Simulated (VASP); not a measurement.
# BP: single point with HSE06

Crystal: BP.

```
CELL_PARAMETERS angstrom
-0.07033 2.28872 2.28872
2.28872 -0.07033 2.28872
2.28872 2.28872 -0.07033
ATOMIC_POSITIONS crystal
B 0.99903 0.99903 0.99903
P 0.25097 0.25097 0.25097
```

This cell differs from its parent crystal: epitaxial 111 strain +4.0%.

- Program: VASP 6.6.1
- Task: single point
- Functional: HSE06
- Potentials or basis: VASP PAW PBE potentials, release 64 (B, P)
- Cutoff: 520 eV
- k mesh: 6 × 6 × 6
- Occupations: gaussian, width 0.01 eV
- Spin: no spin polarisation
- Dipole correction: no
- Grid for exact exchange (PRECFOCK): Normal
- Further INCAR settings: ALGO = Normal; EDIFF = 1e-06; NBANDS = 11
- Screening parameter: 0.2079 1/Å

```yaml
Pressure: -12.2 GPa
Largest_force: 0.015 eV/Å
Band_gap_on_the_k_mesh: 1.85 eV, indirect (least direct gap 3.83 eV)
```

Forces on the atoms (eV/Å):
```
B   -0.008 -0.008 -0.008
P    0.008  0.008  0.008
```

Stress tensor (GPa, compression positive):
```
-12.16   5.21   5.21
  5.21 -12.16   5.21
  5.21   5.21 -12.16
```

Levels at points of the mesh, in eV from the valence-band top:
| k point | band 2 | band 3 | band 4 | band 5 | band 6 | band 7 |
| --- | --- | --- | --- | --- | --- | --- |
| (0.00, 0.00, 0.00) | -0.22 | -0.22 | 0.00 | 3.83 | 3.83 | 4.46 |
| (0.50, 0.00, 0.00) | -9.61 | -1.89 | -1.85 | 4.32 | 5.36 | 5.91 |
| (0.50, 0.50, 0.00) | -9.32 | -4.62 | -4.13 | 1.85 | 2.54 | 12.76 |
| (0.50, 0.50, 0.50) | -9.60 | -2.28 | -2.28 | 3.52 | 5.28 | 5.28 |

It took 14 min on 1 thread of Intel Xeon 6975P-C, on a shared host, peak memory 0.24 GiB.

Caveat: the cell differs from its parent crystal (epitaxial 111 strain +4.0%); the PAW data sets were made with another functional, which shifts forces and pressure a little. A k mesh can miss the band edges.
